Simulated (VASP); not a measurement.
Wanted: the native input for a VASP 6.6.1 run.

```
Task                   : single point
Functional             : PBE
Potentials or basis    : VASP PAW PBE potentials, release 64 (Ge_d, Si)
Cutoff                 : 520 eV
k mesh                 : 8 × 8 × 6
Occupations            : gaussian, width 0.1 eV
Spin                   : no spin polarisation
Dipole correction      : no
Further INCAR settings : ALGO = Fast; EDIFF = 1e-06; NBANDS = 56
```

The structure of Si2Ge lies in POSCAR:

```
Si2Ge
1.0
    3.4603123284     -0.0072854208     -3.4756978514
    3.4603123284     -0.0072854208      3.4756978514
   -1.7121177147     -8.7352323649      0.0000000000
Ge Si
4 8
Direct
    0.0687155279      0.8187155279      0.7737331272
    0.5687155279      0.3187155279      0.7737331272
    0.9312844721      0.1812844721      0.2262668728
    0.4312844721      0.6812844721      0.2262668728
    0.8995463303      0.6495463303      0.0983107899
    0.3995463303      0.1495463303      0.0983107899
    0.1004536697      0.3504536697      0.9016892101
    0.6004536697      0.8504536697      0.9016892101
    0.7569062693      0.5069062693      0.5286177449
    0.2569062693      1.0069062693      0.5286177449
    0.2430937307      0.4930937307      0.4713822551
    0.7430937307     -0.0069062693      0.4713822551
```

These files were run (other wordings do the same):

INCAR

```
ALGO = Fast ; EDIFF = 1E-6
ENCUT = 520 ; GGA = PE
ISIF = 2 ; ISMEAR = 0
LASPH = True ; LCHARG = False
LREAL = False ; LWAVE = False
NBANDS = 56 ; NELM = 80
PREC = Accurate ; SIGMA = 0.1
```

KPOINTS

```
k-points
0
Gamma
  8 8 6
```

Potentials or basis: VASP PAW PBE potentials, release 64 (Ge_d, Si).

The run is started by

```console
$ cat potpaw_PBE.64/Ge_d/POTCAR potpaw_PBE.64/Si/POTCAR > POTCAR
$ mpirun -np 1 vasp_std > vasp.out
```

Results of the run:

```yaml
Pressure: 0.0 GPa
Largest_force: 0.006 eV/Å
Band_gap_on_the_k_mesh: zero (bands 44 and 45 overlap by 2.07 eV)
```

It took 12 min on 1 thread of Oxide Virtual Turin-like Processor, with other jobs on the host, peak memory 0.92 GiB.
